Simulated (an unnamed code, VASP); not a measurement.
# One calculation of Rh, two programs

```
Rh
1.0
     2.60850    0.00000    0.00000
    -1.30425    2.25902    0.00000
     0.00000    0.00000    8.98496
Rh
4
Direct
  0.00000 0.00000 0.00000
  0.33333 0.66667 0.25000
  0.00000 0.00000 0.50000
  0.66667 0.33333 0.75000
```

Change from the starting cell: strain +e along x and -e along y +0.0000, strain +e along z and -e/2 along x and y +0.0367.

Alike in both runs: task single point; functional LDA; k mesh 18 × 18 × 6; occupations gaussian, width 0.15 eV; no spin polarisation.

|  | VASP | unnamed code |
| --- | --- | --- |
| version | VASP 6.6.1 | unnamed code |
| potentials or method | VASP PAW LDA potentials, release 64 (Rh_pv), cutoff 520 eV | scalar-relativistic, plane waves, PAW |
| valence electrons in the cell | 60 | 68 |

```tsv
	VASP	unnamed code	unnamed code less VASP
gap on the k mesh at the Fermi level (eV)	none	none	-
pressure (GPa)	2.4	1.5	-0.86
traceless stress, the component that is largest in VASP (GPa)	-14.50	-14.44	+0.057
```

LDA's correlation is that of Perdew and Zunger in VASP and of Perdew and Wang (1992) in the unnamed code. A gap of «none» marks a metal or a gap that the smearing closes. VASP's potentials hold 60 valence electrons a cell and the unnamed code's 68, so a difference there can come from the potentials and not from the codes.

Time and hardware:

- unnamed code: 13 s of wall time on 2 threads of an Arm Neoverse N1, started by `dft run input.yaml --threads 2 --pin off --max-ram 4096MiB --backend cpu --events-out ev --progress --plain --runs-dir out`.

Each run was timed once on a shared host, so it is rough. A time includes anything else that the run computed. The unnamed code was a development build. These times show the scale of the cost.
